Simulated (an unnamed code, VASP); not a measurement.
## One calculation of SnS2, two programs

INCAR

```
ALGO     = Normal         # electronic algorithm
DIPOL    = 0.5 0.5 0.500
EDIFF    = 1E-6           # SCF threshold, eV
ENCUT    = 400            # plane-wave cutoff, eV
GGA      = PE             # functional
GGA_COMPAT= F            
IDIPOL   = 3            
ISIF     = 2              # what is computed and relaxed
ISMEAR   = 0              # smearing method
IVDW     = 12             # dispersion correction
LASPH    = T              # aspherical terms in the spheres
LCHARG   = F              # write CHGCAR
LDIPOL   = T            
LREAL    = F              # projectors in reciprocal space
LWAVE    = F              # write WAVECAR
NBANDS   = 20             # bands
NELM     = 120            # most SCF steps
NELMDL   = -8           
PREC     = Accurate       # precision mode
SIGMA    = 0.02           # smearing width, eV
```

The input KPOINTS:

```
k-points
0
Gamma
  9 9 1
```

POSCAR

```
SnS2
1.0
    3.7380000000      0.0000000000      0.0000000000
   -1.8690000000      3.2372029593      0.0000000000
    0.0000000000      0.0000000000     31.9155374534
S Sn
2 1
Direct
    0.0000000000      0.0000000000      0.4535166283
    0.6666666667      0.3333333333      0.5465120856
    0.3333333333      0.6666666667      0.5000147042
```

Input for the unnamed code:

```yaml
crystal:
  lattice:
    - [3.738, 0.0, 0.0]
    - [-1.869, 3.2372029593, 0.0]
    - [0.0, 0.0, 31.9155374534]
  atoms:
    - { symbol: S, position: [0.0, 0.0, 0.4535166283] }
    - { symbol: Sn, position: [0.3333333333, 0.6666666667, 0.5000147042] }
    - { symbol: S, position: [0.6666666667, 0.3333333333, 0.5465120856] }
  periodic: [true, true, false]
basis:
  ecutwfc: 420
kpoints:
  mp_grid: { grid: [9, 9, 1] }
hamiltonian:
  xc: pbe
  dispersion: d3bj
scf:
  occupations: { method: gaussian, width: 0.02 }
output:
  forces: true
  stress: true
  eigenvalues: true
```

Alike in both runs: task single point; functional PBE; dispersion D3(BJ); k mesh 9 × 9 × 1; occupations gaussian, width 0.02 eV; no spin polarisation.

|  | VASP | unnamed code |
| --- | --- | --- |
| version | VASP 6.6.1 | unnamed code |
| potentials or method | VASP PAW PBE potentials, release 64 (S, Sn_d), cutoff 400 eV | scalar-relativistic, plane waves, PAW |
| valence electrons in the cell | 26 | 26 |

VASP gave:

```
gap on the k mesh at the Fermi level (eV) : 1.60
least direct gap on the mesh (eV)         : 1.80
rms of the force components (eV/Å)        : 0.120
```

Q: Estimate the unnamed code's values.

A: gap on the k mesh at the Fermi level (eV): 1.60; least direct gap on the mesh (eV): 1.80; rms of the force components (eV/Å): 0.118.

The unnamed code's warnings: structure snapped to symmetry.

Cost of the runs:

- unnamed code: 5.3 s of wall time on 1 thread of an Intel Xeon Platinum 8488C (Sapphire Rapids), started by `dft run input.yaml --threads 1 --pin off --max-ram 3072MiB --backend cpu --events-out ev --progress --plain --runs-dir out`.

Each time is that of a single run on a shared host, so it is rough. A time includes anything else that the run computed. The unnamed code was a development build.
